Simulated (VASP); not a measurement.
# Pb (Fm-3m) in VASP: notebook

Runs on Pb. Level: PBE+D3(BJ). Tasks: single point.

All numbers are computed with VASP 6.6.1; they aren't measurements. Logs are shortened: lines on timing, memory, paths and dates and some standing lists are left out, and cuts for length are marked.

## Step 1: The cell of the first run

It takes space group Fm-3m (No. 225, cubic). The conventional cell has a = 4.959 Å, b = 4.959 Å, c = 4.959 Å, α = 90.00°, β = 90.00°, γ = 90.00°. Within 4.6 Å of Pb (site symmetry m-3m) lie 12 Pb at 3.51 Å.

## Step 2: Single point, PBE+D3(BJ)

Input file INCAR:

```
SYSTEM = Pb
PREC     = Accurate       ! precision mode
ENCUT    = 500            ! plane-wave cutoff, eV
EDIFF    = 1E-6           ! SCF threshold, eV
ISMEAR   = 0              ! smearing method
SIGMA    = 0.1            ! smearing width, eV
LREAL    = .FALSE.        ! projectors in reciprocal space
LASPH    = .TRUE.         ! aspherical terms in the spheres
NELM     = 120            ! most SCF steps
ALGO     = Normal         ! electronic algorithm
ISIF     = 2              ! what is computed and relaxed
LWAVE    = .FALSE.        ! write WAVECAR
LCHARG   = .FALSE.        ! write CHGCAR
GGA      = PE             ! functional
IVDW     = 12             ! dispersion correction
NBANDS   = 13             ! bands
GGA_COMPAT= .FALSE.
```

Input file KPOINTS:

```
regular mesh
0
G
  14 14 14
  0 0 0
```

Input file POSCAR:

```
Pb
1.0
    0.0000000000      2.4795024794      2.4795024794
    2.4795024794      0.0000000000      2.4795024794
    2.4795024794      2.4795024794      0.0000000000
Pb
1
Direct
    0.0000000000      0.0000000000      0.0000000000
```

Potentials or basis: VASP PAW PBE potentials, release 64 (Pb_d).

Started as:

```sh
> cat potpaw_PBE.64/Pb_d/POTCAR > POTCAR
> mpirun -np 1 vasp_std > vasp.out
```

OUTCAR:

```text
SYSTEM = Pb
   PREC = Accurate
   ENCUT = 500
   EDIFF = 1E-6
   ISMEAR = 0
   LREAL = .FALSE.
   LASPH = .TRUE.
   NELM = 120
   ISIF = 2
   GGA = PE
   IVDW = 12
 IVDW          = 12

 ion  position               nearest neighbor table
   1  0.000  0.000  0.000-

  LATTYP: Found a face centered cubic cell.
 ALAT       =     4.9590049588

  Lattice vectors:

 A1 = (   0.0000000000,   2.4795024794,   2.4795024794)
 A2 = (   2.4795024794,   0.0000000000,   2.4795024794)
 A3 = (   2.4795024794,   2.4795024794,   0.0000000000)

Analysis of symmetry for initial positions (statically):
=====================================================================
 Subroutine PRICEL returns:
 Original cell was already a primitive cell.

 Routine SETGRP: Setting up the symmetry group for a
 face centered cubic supercell.

 Subroutine GETGRP returns: Found 48 space group operations
 (whereof 48 operations were pure point group operations)
 out of a pool of 48 trial point group operations.

The static configuration has the point symmetry O_h .

Analysis of symmetry for dynamics (positions and initial velocities):
=====================================================================
 Subroutine PRICEL returns:
 Original cell was already a primitive cell.

 Routine SETGRP: Setting up the symmetry group for a
 face centered cubic supercell.

 Subroutine GETGRP returns: Found 48 space group operations
 (whereof 48 operations were pure point group operations)
 out of a pool of 48 trial point group operations.

The dynamic configuration has the point symmetry O_h .

 Subroutine INISYM returns: Found 48 space group operations
 (whereof 48 operations are pure point group operations),
 and found     1 'primitive' translations

----------------------------------------------------------------------------------------

                                     Primitive cell

  volume of cell :      30.4876

  direct lattice vectors                    reciprocal lattice vectors
     0.000000000  2.479502479  2.479502479    -0.201653358  0.201653358  0.201653358
     2.479502479  0.000000000  2.479502479     0.201653358 -0.201653358  0.201653358
     2.479502479  2.479502479  0.000000000     0.201653358  0.201653358 -0.201653358

  length of vectors
     3.506546034  3.506546034  3.506546034     0.349273861  0.349273861  0.349273861

  position of ions in fractional coordinates (direct lattice)
     0.000000000  0.000000000  0.000000000

  ion indices of the primitive-cell ions
   primitive index   ion index
                 1           1

----------------------------------------------------------------------------------------

 KPOINTS: regular mesh

Automatic generation of k-mesh.
 Grid dimensions read from file:
 generate k-points for:   14   14   14

 Generating k-lattice:

  Cartesian coordinates                     Fractional coordinates (reciprocal lattice)
    -0.014403811  0.014403811  0.014403811     0.071428571  0.000000000  0.000000000
     0.014403811 -0.014403811  0.014403811     0.000000000  0.071428571  0.000000000
     0.014403811  0.014403811 -0.014403811     0.000000000  0.000000000  0.071428571

  Length of vectors
     0.024948133  0.024948133  0.024948133

  Shift w.r.t. Gamma in fractional coordinates (k-lattice)
     0.000000000  0.000000000  0.000000000

 Subroutine IBZKPT returns following result:
 ===========================================

 Found    104 irreducible k-points:

 Following reciprocal coordinates:
            Coordinates               Weight
  0.000000  0.000000  0.000000      1.000000
  0.071429  0.000000  0.000000      8.000000
  0.142857  0.000000  0.000000      8.000000
  0.214286  0.000000  0.000000      8.000000
  0.285714  0.000000  0.000000      8.000000
  0.357143  0.000000  0.000000      8.000000
[... 16 lines left out ...]
  0.214286  0.142857  0.000000     24.000000
  0.285714  0.142857  0.000000     24.000000
 [... further k-points ...]
   k-points           NKPTS =    104   k-points in BZ     NKDIM =    104   number of bands    NBANDS=     13
   number of dos      NEDOS =    301   number of ions     NIONS =      1
   total plane-waves  NPLWV =  21952
   dimension x,y,z NGX =    28 NGY =   28 NGZ =   28
   dimension x,y,z NGXF=    56 NGYF=   56 NGZF=   56
   ions per type =               1
   NGX,Y,Z   is equivalent  to a cutoff of  13.27, 13.27, 13.27 a.u.
   NGXF,Y,Z  is equivalent  to a cutoff of  26.55, 26.55, 26.55 a.u.
 SYSTEM =  Pb
   PREC   = accura    normal or accurate (medium, high low for compatibility)
   ISTART =      0    job   : 0-new  1-cont  2-samecut
   ICHARG =      2    charge: 1-file 2-atom 10-const
   ISPIN  =      1    spin polarized calculation?
   LNONCOLLINEAR =      F non collinear calculations
   LSORBIT =      F    spin-orbit coupling
   LASPH  =      T    aspherical Exc in radial PAW
   ENCUT  =  500.0 eV  36.75 Ry    6.06 a.u.   6.39  6.39  6.39*2*pi/ulx,y,z
   NELM   =    120;   NELMIN=  2; NELMDL= -5     # of ELM steps
   EDIFF  = 0.1E-05   stopping-criterion for ELM
   LREAL  =      F    real-space projection
   EDIFFG = 0.1E-04   stopping-criterion for IOM
   NSW    =      0    number of steps for IOM
   IBRION =     -1    ionic relax: 0-MD 1-quasi-New 2-CG
   NFREE  =      0    steps in history (QN), initial steepest desc. (CG)
   ISIF   =      2    stress and relaxation
   ISYM   =      2    0-nonsym 1-usesym 2-fastsym
   POTIM  = 0.5000    time-step for ionic-motion
   TEBEG  =    0.0;   TEEND  =   0.0 temperature during run
   PSTRESS=    0.0 pullay stress
   NELECT =      14.0000    total number of electrons
   NUPDOWN=      -1.0000    fix difference up-down
   EMIN   =  10.00;   EMAX   =-10.00  energy-range for DOS
   EFERMI =   0.00;   METHOD = LEGACY
   ISMEAR =     0;   SIGMA  =   0.10  broadening in eV -4-tet -1-fermi 0-gaus
   EFERMI_NEDOS =   21; number of points for ismear=-14 and -15
   IALGO  =     38    algorithm
   IMIX   =      4    mixing-type and parameters
     AMIX     =   0.40;   BMIX     =  1.00
     AMIX_MAG =   1.60;   BMIX_MAG =  1.00
  volume/ion in A,a.u.               =      30.49       205.74
  Fermi-wavevector in a.u.,A,eV,Ry     =   1.263018  2.386758 21.704220  1.595215
  Thomas-Fermi vector in A             =   2.396397
   LORBIT       =      0    0 simple, 1 ext, 2 COOP (PROOUT), +10 PAW based schemes
   GGA     = PE    functional components
   LHFCALC =     F    Hartree Fock is set to
   AEXX    =    0.0000 exact exchange contribution
   IVDW    =    12    specifies the selected vdW correction
   LEPSILON=     F    determine dielectric tensor
   LRPA    =     F    only Hartree local field effects (RPA)
 non-spin polarized calculation
 Gauss-broadening in eV      SIGMA  =   0.10
  energy-cutoff  :      500.00
  volume of cell :       30.49
 maximum number of plane-waves:       785
 NGX is ok and might be reduce to    28

 number of electron      14.0000000 magnetization

 Free energy of the ion-electron system (eV)
  ---------------------------------------------------
  ext. energy  EPLUGINS =         0.00000000
  ---------------------------------------------------
  free energy    TOTEN  =        -3.55882388 eV

  energy without entropy =       -3.55665763  energy(sigma->0) =       -3.55774076

 E-fermi :   7.2570     XC(G=0): -10.1588

 val. band max:        7.1159585630   @ k =   0.3571   0.1429   0.0714
 cond. band min:       7.2587849502   @ k =   0.3571   0.2143   0.0000
 fundamental gap:      0.1428263871
 Fermi energy:         7.2570220124

 k-point     1 :       0.0000    0.0000    0.0000
  band No.  band energies     occupation
      1      -9.8468      2.00000
      2      -9.8468      2.00000
      3      -9.8468      2.00000
      4      -9.7091      2.00000
      5      -9.7091      2.00000
      6      -4.4962      2.00000
      7      14.5968      0.00000
      8      14.5968      0.00000
      9      14.5968      0.00000
     10      16.9811      0.00000
     11      18.4917      0.00000
     12      19.6659      0.00000
     13      19.6659      0.00000

 k-point     2 :       0.0714    0.0000    0.0000
  band No.  band energies     occupation
      1      -9.8469      2.00000
      2      -9.8395      2.00000
      3      -9.8395      2.00000
      4      -9.7096      2.00000
      5      -9.7096      2.00000
      6      -4.3985      2.00000
      7      13.4077      0.00000
      8      14.4736      0.00000
      9      14.4736      0.00000
     10      16.7473      0.00000
     11      19.0271      0.00000
     12      19.8850      0.00000
     13      19.8850      0.00000

 k-point     3 :       0.1429    0.0000    0.0000
  band No.  band energies     occupation
      1      -9.8481      2.00000
      2      -9.8229      2.00000
      3      -9.8229      2.00000
      4      -9.7071      2.00000
      5      -9.7071      2.00000
      6      -4.1052      2.00000
      7      11.2491      0.00000
      8      14.1607      0.00000
      9      14.1607      0.00000
     10      16.4570      0.00000
     11      19.8515      0.00000
     12      20.3293      0.00000
     13      20.3848      0.00000
[... 305 lines left out ...]
 k-point    23 :       0.2143    0.1429    0.0000
  band No.  band energies     occupation
      1      -9.8865      2.00000
      2      -9.7770      2.00000
      3      -9.7698      2.00000
      4      -9.7469      2.00000
      5      -9.6708      2.00000
      6      -3.6181      2.00000
      7      10.4750      0.00000
      8      12.3418      0.00000
      9      12.6487      0.00000
     10      15.8254      0.00000
     11      16.8349      0.00000
     12      21.3578      0.00000
     13      22.2340      0.00000

 k-point    24 :       0.2857    0.1429    0.0000
  band No.  band energies     occupation
      1      -9.8870      2.00000
      2      -9.7899      2.00000
      3      -9.7621      2.00000
      4      -9.7208      2.00000
      5      -9.6409      2.00000
      6      -3.0722      2.00000
      7       8.4537      0.00000
      8      11.9276      0.00000
      9      12.1674      0.00000
     10      15.6404      0.00000
     11      17.2299      0.00000
     12      20.9212      0.00000
     13      21.6070      0.00000

 [... further k-points ...]

------------------------ aborting loop because EDIFF is reached ----------------------------------------

 Edisp (eV)   -0.40740

 E8    (eV) :    -0.2065

  FORCE on cell =-STRESS in cart. coord.  units (eV):
  Direction    XX          YY          ZZ          XY          YZ          ZX
  --------------------------------------------------------------------------------------
  -------------------------------------------------------------------------------------
  Total      -0.01062    -0.01062    -0.01062    -0.00000    -0.00000     0.00000
  in kB      -0.55830    -0.55830    -0.55830    -0.00000    -0.00000     0.00000
  external pressure =       -0.56 kB  Pullay stress =        0.00 kB

 VOLUME and BASIS-vectors are now :
 -----------------------------------------------------------------------------
  energy-cutoff  :      500.00
  volume of cell :       30.49
      direct lattice vectors                 reciprocal lattice vectors
     0.000000000  2.479502479  2.479502479    -0.201653358  0.201653358  0.201653358
     2.479502479  0.000000000  2.479502479     0.201653358 -0.201653358  0.201653358
     2.479502479  2.479502479  0.000000000     0.201653358  0.201653358 -0.201653358

 POSITION                                       TOTAL-FORCE (eV/Angst)
 -----------------------------------------------------------------------------------
      0.00000      0.00000      0.00000        -0.000000      0.000000     -0.000000
 -----------------------------------------------------------------------------------
    total drift:                               -0.000000     -0.000000     -0.000000

  FREE ENERGIE OF THE ION-ELECTRON SYSTEM (eV)
  ---------------------------------------------------
  free  energy   TOTEN  =        -3.9662263628 eV

  energy  without entropy=       -3.9640601091  energy(sigma->0) =       -3.96514324
```

Wall time 28 s (1 thread of Intel Xeon 8481C, shared host); peak memory 0.19 GiB.

Results:

| Quantity | Value |
| --- | --- |
| Free energy | -3.9662 eV |
| Pressure | -0.1 GPa |
| Band gap on the k mesh | zero (bands 7 and 8 overlap by 8.92 eV) |
| Dispersion energy per atom | -0.407 eV |

Levels at points of the mesh, in eV from the Fermi level:
| k point | band 3 | band 4 | band 5 | band 6 | band 7 | band 8 | band 9 | band 10 | band 11 | band 12 |
| --- | --- | --- | --- | --- | --- | --- | --- | --- | --- | --- |
| (0.00, 0.00, 0.00) | -17.10 | -16.97 | -16.97 | -11.75 | 7.34 | 7.34 | 7.34 | 9.72 | 11.23 | 12.41 |
| (0.50, 0.00, 0.00) | -17.09 | -16.83 | -16.83 | -8.16 | -4.21 | 5.52 | 5.52 | 9.20 | 9.38 | 11.14 |
| (0.50, 0.50, 0.00) | -16.84 | -16.80 | -16.80 | -6.76 | -3.29 | 2.01 | 2.01 | 5.33 | 6.59 | 18.19 |

Caveat: spin-orbit coupling is left out, which moves the levels of the heavy elements.

## Step 3: Single point, PBE+D3(BJ)

This run uses another cell than the first one, of 29.96 Å³/atom.

Input file INCAR:

```
SYSTEM = Pb
  PREC = Accurate
  ENCUT = 500
  EDIFF = 1E-6
  ISMEAR = 0
  SIGMA = 0.1
  LREAL = .FALSE.
  LASPH = .TRUE.
  NELM = 120
  ALGO = Normal
  ISIF = 2
  LWAVE = .FALSE.
  LCHARG = .FALSE.
  GGA = PE
  IVDW = 12
  NBANDS = 13
  GGA_COMPAT = .FALSE.
```

Input file KPOINTS:

```
regular mesh
0
G
  6 6 6
  0 0 0
```

Input file POSCAR:

```
Pb
1.0
    0.0000000000      2.4650000000      2.4650000000
    2.4650000000      0.0000000000      2.4650000000
    2.4650000000      2.4650000000      0.0000000000
Pb
1
Direct
    0.0000000000      0.0000000000      0.0000000000
```

Potentials or basis: VASP PAW PBE potentials, release 64 (Pb_d).

Started as:

```sh
> cat potpaw_PBE.64/Pb_d/POTCAR > POTCAR
> mpirun -np 1 vasp_std > vasp.out
```

It used 7.6 s of CPU time on 1 thread of Intel(R) Xeon(R) Processor (Emerald Rapids), with other jobs on the host.

It converged, with:

| Item | Value |
| --- | --- |
| Free energy | -3.8589 eV |
| Pressure | 1.6 GPa |
| Band gap on the k mesh | zero (bands 7 and 8 overlap by 9.09 eV) |
| Dispersion energy per atom | -0.415 eV |

Levels at points of the mesh, in eV from the Fermi level:
| k point | band 3 | band 4 | band 5 | band 6 | band 7 | band 8 | band 9 | band 10 | band 11 | band 12 |
| --- | --- | --- | --- | --- | --- | --- | --- | --- | --- | --- |
| (0.00, 0.00, 0.00) | -17.21 | -17.07 | -17.07 | -11.98 | 7.37 | 7.37 | 7.37 | 9.62 | 11.37 | 12.43 |
| (0.50, 0.00, 0.00) | -17.20 | -16.93 | -16.93 | -8.28 | -4.41 | 5.50 | 5.50 | 9.10 | 9.43 | 11.13 |
| (0.50, 0.50, 0.00) | -16.94 | -16.89 | -16.89 | -6.84 | -3.47 | 1.92 | 1.92 | 5.28 | 6.54 | 18.17 |

Caveat: the k points lie up to 0.37 Å⁻¹ apart, too coarse for converged energies and pressures of a metal; spin-orbit coupling is left out, which moves the levels of the heavy elements.

The gap in the log of VASP goes by the Fermi energy; the results here count the filled bands.